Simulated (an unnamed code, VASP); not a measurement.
## One calculation of W2AuN3, two programs

INCAR

```
ALGO = Normal ; EDIFF = 1E-6
ENCUT = 700 ; GGA = PE
GGA_COMPAT = False ; ISIF = 2
ISMEAR = 0 ; LASPH = True
LCHARG = False ; LREAL = False
LWAVE = False ; NBANDS = 40
NELM = 120 ; PREC = Accurate
SIGMA = 0.1
```

The input KPOINTS:

```
k-points
0
Gamma
  6 6 2
```

The input POSCAR:

```
W2AuN3
1.0
    2.9708920671      0.0000000000      0.0000000000
   -1.4854460336      2.5728680020      0.0000000000
    0.0000000000      0.0000000000      8.8244704347
W Au N
2 1 3
Direct
    0.3333333333      0.6666666667      0.9231827112
    0.3333333333      0.6666666667      0.2339448102
    0.0000000000      0.0000000000      0.5796732679
    0.6666666667      0.3333333333      0.3716725170
    0.6666666667      0.3333333333      0.0875283574
    0.0000000000      0.0000000000      0.8039993463
```

Input for the unnamed code:

```yaml
crystal:
  lattice:
    - [2.9708920671, 0.0, 0.0]
    - [-1.4854460336, 2.572868002, 0.0]
    - [0.0, 0.0, 8.8244704347]
  atoms:
    - { symbol: W, position: [0.3333333333, 0.6666666667, 0.9231827112] }
    - { symbol: W, position: [0.3333333333, 0.6666666667, 0.2339448102] }
    - { symbol: Au, position: [0.0, 0.0, 0.5796732679] }
    - { symbol: "N", position: [0.6666666667, 0.3333333333, 0.371672517] }
    - { symbol: "N", position: [0.6666666667, 0.3333333333, 0.0875283574] }
    - { symbol: "N", position: [0.0, 0.0, 0.8039993463] }
basis:
  ecutwfc: 420
kpoints:
  mp_grid: { grid: [6, 6, 2] }
hamiltonian:
  xc: pbe
scf:
  occupations: { method: gaussian, width: 0.1 }
  lower_state_search: "off"
output:
  forces: true
  stress: true
  eigenvalues: true
```

Change from the starting cell: species swapped into the Dy2Ga3Cu type (P3m1, No. 156).

Alike in both runs: task single point; functional PBE; k mesh 6 × 6 × 2; occupations gaussian, width 0.1 eV; no spin polarisation.

|  | VASP | unnamed code |
| --- | --- | --- |
| version | VASP 6.6.1 | unnamed code |
| potentials or method | VASP PAW PBE potentials, release 64 (W_sv, Au_sv_GW, N) | scalar-relativistic, plane waves, PAW |
| plane-wave cutoff (eV) | 700 | 420 |
| valence electrons in the cell | 62 | 62 |

```tsv
	VASP	unnamed code	unnamed code less VASP
gap on the k mesh at the Fermi level (eV)	none	none	-
pressure (GPa)	11.7	10.8	-0.98
traceless stress, the component that is largest in VASP (GPa)	18.77	18.68	-0.088
rms of the force components (eV/Å)	0.377	0.382	+0.0055
```

Atom by atom the forces differ by 0.034 eV/Å (rms over components). A gap of «none» marks a metal or a gap that the smearing closes.

The k mesh is coarse, so the values compare programs but aren't converged. Neither program's run includes spin-orbit coupling.

Cost of the runs:

|  | unnamed code | VASP |
| --- | --- | --- |
| wall time | 3.5 s | not given |
| run on | 1 thread | 1 core |
| processor | Arm Neoverse V1 | Intel Xeon Platinum 8259CL (Skylake/Cascade Lake) |
| launch command | `dft run input.yaml --threads 1 --pin off --max-ram 2560MiB --backend cpu --events-out ev --progress --plain --runs-dir out` | `mpirun -np 1 vasp_std > vasp.out` |

Each time is that of a single run on a shared host, so it is rough. A time includes anything else that the run computed. The unnamed code was a development build. These times show the scale of the cost.
